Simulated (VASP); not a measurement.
Runs of VASP 6.6.1 on ZrGa3. The structure is that of space group I4/mmm (No. 139), or close to it. The cells are those of the table. 

| task | cell | gap on the mesh (eV) | pressure (GPa) |
| --- | --- | --- | --- |
| electric field gradients | a = 5.084 Å, angles 135.0, 135.0, 65.5°, 4 atoms | none | (a) |
| electric field gradients | a = 5.207 Å, angles 135.0, 135.0, 65.5°, 4 atoms | none | -6.0 |
| electric field gradients | a = 5.205 Å, angles 134.7, 134.7, 66.0°, 4 atoms | none | -6.8 |
| electric field gradients | a = 5.226 Å, angles 135.3, 135.3, 65.0°, 4 atoms | none | -6.1 |
| electric field gradients | a = 5.153 Å, angles 134.7, 134.7, 66.0°, 4 atoms | none | (b) |
| single point | a = 5.226 Å, angles 135.3, 135.3, 65.0°, 4 atoms | none | -6.0 |
| single point | a = 5.224 Å, angles 135.0, 135.0, 65.5°, 4 atoms | none | -6.9 |

Alike in all rows: level LDA; potentials or basis VASP PAW LDA potentials, release 64 (Zr_sv, Ga_d); no spin polarisation; k mesh 12 × 12 × 12; cutoff (eV) 520; smearing fermi-dirac 0.03 eV.

Task: Fill in the values left out.

Result: (a) 1.7; (b) -4.1.

Caveats: the stress differs along the axes, from -9 to -1 GPa (at least some runs); the stress differs along the axes, from -2 to 9 GPa (at least some runs); the stress differs along the axes, from -9 to 0 GPa (at least some runs); the stress differs along the axes, from -10 to 0 GPa (at least some runs); the stress differs along the axes, from -8 to 3 GPa (at least some runs); the stress differs along the axes, from -10 to -1 GPa (at least some runs).

A k mesh can miss the band edges, and the runs leave out spin-orbit coupling on Ga, Zr.

A gap of «none» marks levels without a gap at the run's occupations.

Run times: 7 timed runs behind this (inputs of 4 atoms) took 7.8 to 13 min of wall time each (median 10 min), on one MPI rank of various Intel Xeon processors. Launch command: `mpirun -np 1 vasp_std > vasp.out`. The hosts were shared with other jobs, which can slow a run.
